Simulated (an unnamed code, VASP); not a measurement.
# One calculation of MgSe, two programs

```
CELL_PARAMETERS angstrom
3.69122 0.00000 0.00000
0.00000 3.69122 0.00000
0.00000 0.00000 5.36247
ATOMIC_POSITIONS crystal
Mg 0.00000 0.00000 0.50000
Se 0.50000 0.50000 0.50000
```

Alike in both runs: functional PBE; k mesh 4 × 4 × 3; occupations gaussian, width 0.15 eV; no spin polarisation.

The unnamed code relaxed the structure, and its values are those at the end. VASP's run is a single point on that final structure, the one shown.

|  | VASP | unnamed code |
| --- | --- | --- |
| version | VASP 6.6.1 | unnamed code |
| potentials or method | VASP PAW PBE potentials, release 64 (Mg, Se), cutoff 600 eV | scalar-relativistic, plane waves, PAW |
| valence electrons in the cell | 8 | 26 |

```tsv
	VASP	unnamed code	unnamed code less VASP
gap on the k mesh at the Fermi level (eV)	1.41	1.43	+0.022
least direct gap on the mesh (eV)	1.41	1.43	+0.022
pressure (GPa)	0.2	0.2	+0.03
```

VASP's potentials hold 8 valence electrons a cell and the unnamed code's 26, so a difference there can come from the potentials and not from the codes.

The k mesh is coarse, so the values compare programs but aren't converged.

Time and hardware:

- unnamed code: 7.2 s of wall time on 1 thread of an Intel Xeon at 2.3 GHz, started by `dft run input.yaml --threads 1 --pin off --max-ram 2304MiB --backend cpu --events-out ev --progress --plain --runs-dir out`.

Each run was timed once on a host shared with other jobs, which can slow it. The unnamed code's time covers its whole relaxation, of 6 steps. The unnamed code was a development build. These times show the scale of the cost.
